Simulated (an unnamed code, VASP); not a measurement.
**GeSe: VASP beside the unnamed code**

The input INCAR:

```
ALGO = Normal ; DIPOL = 0.5 0.5 0.500
EDIFF = 1E-6 ; ENCUT = 520
GGA = PS ; IDIPOL = 3
ISIF = 2 ; ISMEAR = 0
KPAR = 4 ; LASPH = T
LCHARG = F ; LDIPOL = T
LREAL = Auto ; LWAVE = F
NBANDS = 116 ; NELM = 80
PREC = Accurate ; SIGMA = 0.05
```

The input KPOINTS:

```
k-points
0
Gamma
  9 8 1
```

POSCAR

```
GeSe
1.0
    3.8543821042      0.0000000000      0.0000000000
    0.0000000000      4.2673309546      0.0000000000
    0.0000000000      0.0000000000     39.2235240798
Ge Se
10 10
Direct
    0.7500000000      0.6069329038      0.1912117836
    0.2500000000      0.1069329038      0.2626114929
    0.7500000000      0.8930670962      0.3277559645
    0.2500000000      0.3930670962      0.3991556738
    0.7500000000      0.6069329038      0.4643001454
    0.2500000000      0.1069329038      0.5356998546
    0.7500000000      0.8930670962      0.6008443262
    0.2500000000      0.3930670962      0.6722440355
    0.7500000000      0.6069329038      0.7373885071
    0.2500000000      0.1069329038      0.8087882164
    0.2500000000      0.0061952206      0.1980230034
    0.7500000000      0.5061952206      0.2558002731
    0.2500000000      0.4938047794      0.3345671843
    0.7500000000      0.9938047794      0.3923444540
    0.2500000000      0.0061952206      0.4711113652
    0.7500000000      0.5061952206      0.5288886348
    0.2500000000      0.4938047794      0.6076555460
    0.7500000000      0.9938047794      0.6654328157
    0.2500000000      0.0061952206      0.7441997269
    0.7500000000      0.5061952206      0.8019769966
```

Input for the unnamed code:

```yaml
crystal:
  lattice:
    - [3.8543821067, 0.0, 0.0]
    - [0.0, 4.2673309516, 0.0]
    - [0.0, 0.0, 39.2235240738]
  atoms:
    - { symbol: Ge, position: [0.75, 0.6069329028, 0.1912117837] }
    - { symbol: Se, position: [0.25, 0.0061952201, 0.1980230034] }
    - { symbol: Se, position: [0.75, 0.5061952201, 0.2558002731] }
    - { symbol: Ge, position: [0.25, 0.1069329028, 0.2626114928] }
    - { symbol: Ge, position: [0.75, 0.8930670972, 0.3277559645] }
    - { symbol: Se, position: [0.25, 0.4938047799, 0.3345671843] }
    - { symbol: Se, position: [0.75, 0.9938047799, 0.392344454] }
    - { symbol: Ge, position: [0.25, 0.3930670972, 0.3991556737] }
    - { symbol: Ge, position: [0.75, 0.6069329028, 0.4643001454] }
    - { symbol: Se, position: [0.25, 0.0061952201, 0.4711113652] }
    - { symbol: Se, position: [0.75, 0.5061952201, 0.5288886348] }
    - { symbol: Ge, position: [0.25, 0.1069329028, 0.5356998546] }
    - { symbol: Ge, position: [0.75, 0.8930670972, 0.6008443263] }
    - { symbol: Se, position: [0.25, 0.4938047799, 0.607655546] }
    - { symbol: Se, position: [0.75, 0.9938047799, 0.6654328157] }
    - { symbol: Ge, position: [0.25, 0.3930670972, 0.6722440355] }
    - { symbol: Ge, position: [0.75, 0.6069329028, 0.7373885072] }
    - { symbol: Se, position: [0.25, 0.0061952201, 0.7441997269] }
    - { symbol: Se, position: [0.75, 0.5061952201, 0.8019769966] }
    - { symbol: Ge, position: [0.25, 0.1069329028, 0.8087882163] }
basis:
  ecutwfc: 420
kpoints:
  mp_grid: { grid: [9, 8, 1] }
hamiltonian:
  xc: pbesol
scf:
  occupations: { method: gaussian, width: 0.05 }
output:
  forces: true
  stress: true
  eigenvalues: true
  write_density: true
  write_potential: true
  elf: true
  volumetric_format: npy
efield:
  axis: 3
  dipole_correction: true
  ramp_width: 0.04
```

Alike in both runs: task single point; functional PBEsol; k mesh 9 × 8 × 1; occupations gaussian, width 0.05 eV; no spin polarisation.

|  | VASP | unnamed code |
| --- | --- | --- |
| version | VASP 6.6.1 | unnamed code |
| potentials or method | VASP PAW PBE potentials, release 64 (Ge_d, Se) | scalar-relativistic, plane waves, PAW |
| plane-wave cutoff (eV) | 520 | 420 |
| valence electrons in the cell | 200 | 300 |

The unnamed code gave:

```
gap on the k mesh at the Fermi level (eV) : 0.55
least direct gap on the mesh (eV)         : 0.76
rms of the force components (eV/Å)        : 0.074
```

Question: What did VASP give for the same quantities?

Answer: gap on the k mesh at the Fermi level (eV): 0.54; least direct gap on the mesh (eV): 0.75; rms of the force components (eV/Å): 0.072.

VASP's potentials were made for PBE, not for PBEsol. The functional is the same, so the differences come from potentials, cutoffs and numerics. VASP's potentials hold 200 valence electrons a cell and the unnamed code's 300, so a difference there can come from the potentials and not from the codes. The unnamed code's warnings: xc potential rough in thin density.

How long it took:

|  | VASP | unnamed code |
| --- | --- | --- |
| wall time | not given | 5.6 min |
| run on | 4 cores (one MPI rank each) | 2 threads |
| processor | Intel Xeon Platinum 8488C (Sapphire Rapids) | Intel Xeon at 2.5 GHz (Skylake/Cascade Lake) |
| launch command | `mpirun -np 4 vasp_std > vasp.out` | `dft run input.yaml --threads 2 --pin off --max-ram 5120MiB --backend cpu --events-out ev --progress --plain --runs-dir out` |

Each run was timed once on a host shared with other jobs, which can slow it. A time includes anything else that the run computed. The unnamed code was a development build. These times show the scale of the cost.
